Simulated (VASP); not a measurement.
# Al3Si2I (P-4m2) in VASP: relaxation of cell and atoms with PBE

Aim: the relaxation of cell and atoms of Al3Si2I with PBE.

Program: VASP 6.6.1. These are calculated values, not measurements. Logs are shortened: lines on timing, memory, paths and dates and some standing lists are left out, and cuts for length are marked.

### 1 The cell of the first run

It takes space group P-4m2 (No. 115, tetragonal). The conventional cell has a = 4.612 Å, b = 4.612 Å, c = 6.568 Å, α = 90.00°, β = 90.00°, γ = 90.00°. Within 3.8 Å of Al (site symmetry -4m2) lie 4 Si at 2.90 Å and 6 Al at 3.26 to 3.28 Å. Within 3.8 Å of Al (site symmetry -4m2) lie 4 Si at 2.90 Å and 4 Al at 3.26 Å and 2 I at 3.28 Å. Al (site symmetry -4m2) has 4 Si at 2.76 Å and 4 I at 3.26 Å and 2 Al at 3.28 Å within 3.6 Å. Si (site symmetry 2mm) has 6 Al at 2.76 to 2.90 Å and 2 I at 2.76 Å within 3.6 Å. I (site symmetry -4m2) has 4 Si at 2.76 Å and 6 Al at 3.26 to 3.28 Å within 3.6 Å.

The cell was generated, and may not be a known phase.

### 2 Relaxation of cell and atoms, PBE

Contents of INCAR:

```
PREC     = Accurate       # precision mode
ENCUT    = 500            # plane-wave cutoff, eV
EDIFF    = 1E-7           # SCF threshold, eV
ISMEAR   = 0              # smearing method
SIGMA    = 0.15           # smearing width, eV
LREAL    = F              # projectors in reciprocal space
LASPH    = T              # aspherical terms in the spheres
NELM     = 120            # most SCF steps
ALGO     = Normal         # electronic algorithm
ISIF     = 3              # what is computed and relaxed
LWAVE    = F              # write WAVECAR
LCHARG   = F              # write CHGCAR
GGA      = PE             # functional
IBRION   = 2              # ionic algorithm
NSW      = 36             # ionic steps
EDIFFG   = -0.08          # ionic threshold
GGA_COMPAT= F            
NELMIN   = 4
```

Contents of KPOINTS:

```
regular mesh
0
Gamma
  3 3 2
```

Contents of POSCAR:

```
Al3Si2I
1.0
    4.6123043900      0.0000000000      0.0000000000
    0.0000000000      4.6123043900      0.0000000000
    0.0000000000      0.0000000000      6.5682647600
Al Si I
3 2 1
Direct
    0.5000000000      0.5000000000      0.0000000000
    0.0000000000      0.0000000000      0.0000000000
    0.5000000000      0.5000000000      0.5000000000
    0.0000000000      0.5000000000      0.2679100000
    0.5000000000      0.0000000000      0.7320900000
    0.0000000000      0.0000000000      0.5000000000
```

Potentials or basis: VASP PAW PBE potentials, release 64 (Al, Si, I).

Command:

```sh
$ cat potpaw_PBE.64/Al/POTCAR potpaw_PBE.64/Si/POTCAR potpaw_PBE.64/I/POTCAR > POTCAR
$ mpirun -np 1 vasp_std > vasp.out
```

OUTCAR:

```text
PREC = Accurate
   ENCUT = 500
   EDIFF = 1E-7
   ISMEAR = 0
   LREAL = F
   LASPH = T
   NELM = 120
   ISIF = 3
   GGA = PE
   IBRION = 2
   NSW = 36
   EDIFFG = -0.08
   NELMIN = 4

 ion  position               nearest neighbor table
   1  0.500  0.500  0.000-   4 2.90   5 2.90   5 2.90   4 2.90   2 3.26   2 3.26   2 3.26   2 3.26
                             3 3.28   3 3.28
   2  0.000  0.000  0.000-   4 2.90   5 2.90   4 2.90   5 2.90   1 3.26   1 3.26   1 3.26   1 3.26
                             6 3.28   6 3.28
   3  0.500  0.500  0.500-   4 2.76   5 2.76   5 2.76   4 2.76   6 3.26   6 3.26   6 3.26   6 3.26
                             1 3.28   1 3.28
   4  0.000  0.500  0.268-   3 2.76   6 2.76   6 2.76   3 2.76   2 2.90   1 2.90   1 2.90   2 2.90

   5  0.500  0.000  0.732-   3 2.76   6 2.76   3 2.76   6 2.76   1 2.90   1 2.90   2 2.90   2 2.90

   6  0.000  0.000  0.500-   4 2.76   5 2.76   4 2.76   5 2.76   3 3.26   3 3.26   3 3.26   3 3.26
                             2 3.28   2 3.28

  LATTYP: Found a simple tetragonal cell.
 ALAT       =     4.6123043900
 C/A-ratio  =     1.4240744332

  Lattice vectors:

 A1 = (   4.6123043900,   0.0000000000,   0.0000000000)
 A2 = (   0.0000000000,   4.6123043900,   0.0000000000)
 A3 = (   0.0000000000,   0.0000000000,   6.5682647600)

Analysis of symmetry for initial positions (statically):
=====================================================================
 Subroutine PRICEL returns:
 Original cell was already a primitive cell.

 Routine SETGRP: Setting up the symmetry group for a
 simple tetragonal supercell.

 Subroutine GETGRP returns: Found  8 space group operations
 (whereof  8 operations were pure point group operations)
 out of a pool of 16 trial point group operations.

The static configuration has the point symmetry D_2d.

Analysis of symmetry for dynamics (positions and initial velocities):
=====================================================================
 Subroutine PRICEL returns:
 Original cell was already a primitive cell.

 Routine SETGRP: Setting up the symmetry group for a
 simple tetragonal supercell.

 Subroutine GETGRP returns: Found  8 space group operations
 (whereof  8 operations were pure point group operations)
 out of a pool of 16 trial point group operations.

The dynamic configuration has the point symmetry D_2d.

 Subroutine INISYM returns: Found  8 space group operations
[... 74 lines left out ...]
   NGX,Y,Z   is equivalent  to a cutoff of  12.98, 12.98, 12.15 a.u.
   NGXF,Y,Z  is equivalent  to a cutoff of  25.95, 25.95, 24.30 a.u.
 SYSTEM =  unknown system
   PREC   = accura    normal or accurate (medium, high low for compatibility)
   ISTART =      0    job   : 0-new  1-cont  2-samecut
   ICHARG =      2    charge: 1-file 2-atom 10-const
   ISPIN  =      1    spin polarized calculation?
   LNONCOLLINEAR =      F non collinear calculations
   LSORBIT =      F    spin-orbit coupling
   LASPH  =      T    aspherical Exc in radial PAW
   ENCUT  =  500.0 eV  36.75 Ry    6.06 a.u.   8.41  8.41 11.98*2*pi/ulx,y,z
   NELM   =    120;   NELMIN=  4; NELMDL= -5     # of ELM steps
   EDIFF  = 0.1E-06   stopping-criterion for ELM
   LREAL  =      F    real-space projection
   EDIFFG = -.8E-01   stopping-criterion for IOM
   NSW    =     36    number of steps for IOM
   IBRION =      2    ionic relax: 0-MD 1-quasi-New 2-CG
   NFREE  =      1    steps in history (QN), initial steepest desc. (CG)
   ISIF   =      3    stress and relaxation
   ISYM   =      2    0-nonsym 1-usesym 2-fastsym
   POTIM  = 0.5000    time-step for ionic-motion
   TEBEG  =    0.0;   TEEND  =   0.0 temperature during run
   PSTRESS=    0.0 pullay stress
   NELECT =      24.0000    total number of electrons
   NUPDOWN=      -1.0000    fix difference up-down
   EMIN   =  10.00;   EMAX   =-10.00  energy-range for DOS
   EFERMI =   0.00;   METHOD = LEGACY
   ISMEAR =     0;   SIGMA  =   0.15  broadening in eV -4-tet -1-fermi 0-gaus
   EFERMI_NEDOS =   21; number of points for ismear=-14 and -15
   IALGO  =     38    algorithm
   IMIX   =      4    mixing-type and parameters
     AMIX     =   0.40;   BMIX     =  1.00
     AMIX_MAG =   1.60;   BMIX_MAG =  1.00
  volume/ion in A,a.u.               =      23.29       157.16
  Fermi-wavevector in a.u.,A,eV,Ry     =   0.910017  1.719684 11.267417  0.828132
  Thomas-Fermi vector in A             =   2.034130
   LORBIT       =      0    0 simple, 1 ext, 2 COOP (PROOUT), +10 PAW based schemes
   GGA     = PE    functional components
   LHFCALC =     F    Hartree Fock is set to
   AEXX    =    0.0000 exact exchange contribution
   IVDW    =     0    specifies the selected vdW correction
   LEPSILON=     F    determine dielectric tensor
   LRPA    =     F    only Hartree local field effects (RPA)
 conjugate gradient relaxation of ions
 non-spin polarized calculation
 Gauss-broadening in eV      SIGMA  =   0.15
  energy-cutoff  :      500.00
  volume of cell :      139.73
 maximum number of plane-waves:      3563
 NGX is ok and might be reduce to    36

--------------------------------------- Ionic step        1  -------------------------------------------

 number of electron      23.9999998 magnetization

 Free energy of the ion-electron system (eV)
  ---------------------------------------------------
  ext. energy  EPLUGINS =         0.00000000
  ---------------------------------------------------
  free energy    TOTEN  =       -19.83032160 eV

  energy without entropy =      -19.78301595  energy(sigma->0) =      -19.80666878

------------------------ aborting loop because EDIFF is reached ----------------------------------------

  FORCE on cell =-STRESS in cart. coord.  units (eV):
  Direction    XX          YY          ZZ          XY          YZ          ZX
  --------------------------------------------------------------------------------------
  -------------------------------------------------------------------------------------
  Total       -0.9938154     -0.9938154     -0.6754757      0.0000000      0.0000000     -0.0000000
  in kB      -11.3954040    -11.3954040     -7.7452196      0.0000000      0.0000000     -0.0000000
  external PRESSURE =     -10.1786759 kB  Pullay stress =       0.0000000 kB
[... 267 lines left out ...]
--------------------------------------- Ionic step        8  -------------------------------------------

 number of electron      24.0000002 magnetization

 Free energy of the ion-electron system (eV)
  ---------------------------------------------------
  ext. energy  EPLUGINS =         0.00000000
  ---------------------------------------------------
  free energy    TOTEN  =       -21.26809499 eV

  energy without entropy =      -21.21607839  energy(sigma->0) =      -21.24208669

 E-fermi :   6.1480     XC(G=0):  -9.3940

 val. band max:        6.0772601133   @ k =   0.3333   0.3333   0.5000
 cond. band min:       6.1932376562   @ k =   0.3333   0.3333   0.5000
 fundamental gap:      0.1159775428
 Fermi energy:         6.1480410424

 k-point     1 :       0.0000    0.0000    0.0000
  band No.  band energies     occupation
      1      -8.2511      2.00000
      2      -3.5703      2.00000
      3      -1.9768      2.00000
      4       1.3839      2.00000
      5       1.3839      2.00000
      6       1.5537      2.00000
[... 136 lines left out ...]
  FREE ENERGIE OF THE ION-ELECTRON SYSTEM (eV)
  ---------------------------------------------------
  free  energy   TOTEN  =       -21.2680949878 eV

  energy  without entropy=      -21.2160783888  energy(sigma->0) =      -21.24208669

 reached required accuracy - stopping structural energy minimisation
```

OSZICAR:

```text
N       E                     dE             d eps       ncg     rms          rms(c)
DAV:   1     0.659802724701E+02    0.65980E+02   -0.84153E+03   192   0.113E+03
DAV:   2    -0.150670051316E+02   -0.81047E+02   -0.79774E+02   256   0.155E+02
DAV:   3    -0.203743379205E+02   -0.53073E+01   -0.52479E+01   264   0.397E+01
[... 85 lines left out ...]
DAV:   4    -0.212680929296E+02    0.10181E-04   -0.93765E-05   264   0.545E-02    0.252E-02
DAV:   5    -0.212680943819E+02   -0.14523E-05   -0.86296E-06   232   0.164E-02    0.676E-03
DAV:   6    -0.212680948587E+02   -0.47673E-06   -0.58883E-07   256   0.449E-03    0.357E-03
DAV:   7    -0.212680950051E+02   -0.14648E-06   -0.98338E-08   104   0.205E-03    0.853E-04
DAV:   8    -0.212680949878E+02    0.17384E-07   -0.29315E-08    96   0.110E-03
   8 F= -.21268095E+02 E0= -.21242087E+02  d E =-.111012E-01
```

CONTCAR:

```text
Al3Si2I
   1.00000000000000
     4.5644725644770210    0.0000000000000000   -0.0000000000000000
     0.0000000000000000    4.5644725644770210    0.0000000000000000
     0.0000000000000000    0.0000000000000000    6.4245821494375086
  Al              Si              I
     3     2     1
Direct
     0.5000000000000000    0.5000000000000000    0.0000000000000000
     0.0000000000000000    1.0000000000000000    0.0000000000000000
     0.5000000000000000    0.5000000000000000    0.5000000000000000
     0.0000000000000000    0.5000000000000000    0.1822949862357738
     0.5000000000000000    0.0000000000000000    0.8177050137642261
     0.0000000000000000    0.0000000000000000    0.5000000000000000

  0.00000000E+00  0.00000000E+00  0.00000000E+00
  0.00000000E+00  0.00000000E+00  0.00000000E+00
  0.00000000E+00  0.00000000E+00  0.00000000E+00
  0.00000000E+00  0.00000000E+00  0.00000000E+00
  0.00000000E+00  0.00000000E+00  0.00000000E+00
  0.00000000E+00  0.00000000E+00  0.00000000E+00
```

Wall time 2 min (1 thread of Intel Xeon 8481C, shared host); peak memory 0.25 GiB.

What came out:

```
Free energy                           : -21.2681 eV
Relaxed volume                        : 22.31 Å³/atom
Relaxed cell                          : a = 4.564 Å, b = 4.564 Å, c = 6.425 Å, α = 90.00°, β = 90.00°, γ = 90.00°
Space group after relaxing (to 0.1 Å) : P-4m2 (No. 115)
Energy gained by relaxing             : 239.6 meV/atom
Ionic steps                           : 8
Pressure after relaxing               : 0.0 GPa
Largest force after relaxing          : 0.015 eV/Å
Band gap on the k mesh                : zero (bands 12 and 13 overlap by 0.75 eV)
```

Forces on the atoms (eV/Å):
```
Al   0.000  0.000  0.000
Al   0.000  0.000  0.000
Al   0.000  0.000  0.000
Si   0.000  0.000 -0.015
Si   0.000  0.000  0.015
I    0.000  0.000  0.000
```

Step by step:
```
step  energy change (eV)  largest force (eV/Å)  pressure (GPa)  volume (Å³)
   1              0.0000                2.1972           -1.02       139.73
   2             -0.4881                2.1002           -1.60       136.76
   3             -1.3649                0.3714            1.06       128.09
   4             -1.3741                0.1229            2.06       126.90
   5             -1.4259                0.2136           -0.64       134.68
   6             -1.4267                0.2123           -0.38       133.79
   7             -1.4349                0.1065           -0.21       133.82
   8             -1.4378                0.0150           -0.04       133.85
```

Final structure:
```
Al Si I
1.0
     4.56447    0.00000    0.00000
     0.00000    4.56447    0.00000
     0.00000    0.00000    6.42458
Al Si I
3 2 1
Direct
  0.50000 0.50000 0.00000
  0.00000 0.00000 0.00000
  0.50000 0.50000 0.50000
  0.00000 0.50000 0.18230
  0.50000 0.00000 0.81771
  0.00000 0.00000 0.50000
```

Caveat: the k points lie up to 0.49 Å⁻¹ apart in the final cell, too coarse for converged energies and pressures of a metal; spin-orbit coupling is left out, which moves the levels of the heavy elements.

The gap in the log of VASP goes by the Fermi energy; the results here count the filled bands.